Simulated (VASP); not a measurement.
Sb, 4 atoms in the cell. The structure is hexagonal, space group P6_3/mmc (No. 194). The conventional cell has a = 3.343 Å, b = 3.343 Å, c = 11.340 Å, α = 90.00°, β = 90.00°, γ = 120.00°. Sb (site symmetry -3m) has 12 Sb at 3.34 to 3.43 Å within 4.4 Å. Within 4.4 Å of Sb (site symmetry -6m2) lie 12 Sb at 3.34 to 3.43 Å. This isn't the form of Sb at room conditions, which is rhombohedral.

- Program: VASP 6.6.1
- Task: single point
- Functional: PBE
- Potentials or basis: VASP PAW PBE potentials, release 64 (Sb)
- Cutoff: 500 eV
- k mesh: 11 × 11 × 3
- Occupations: fermi-dirac, width 0.1 eV
- Spin: no spin polarisation
- Dipole correction: no
- Further INCAR settings: ALGO = Normal; EDIFF = 1e-06; NBANDS = 18

Potentials or basis: VASP PAW PBE potentials, release 64 (Sb).

Command:

```console
$ cat potpaw_PBE.64/Sb/POTCAR > POTCAR
$ mpirun -np 1 vasp_std > vasp.out
```

Hardware: 1 thread of Intel(R) Xeon(R) Processor (Emerald Rapids), on a shared host.

Problem. How long does it take, and how much memory?

Solution. Run time: 31 s on 1 thread of Intel(R) Xeon(R) Processor (Emerald Rapids), on a shared host, peak memory 0.22 GiB. Counts: scf iterations 10, k points 32.
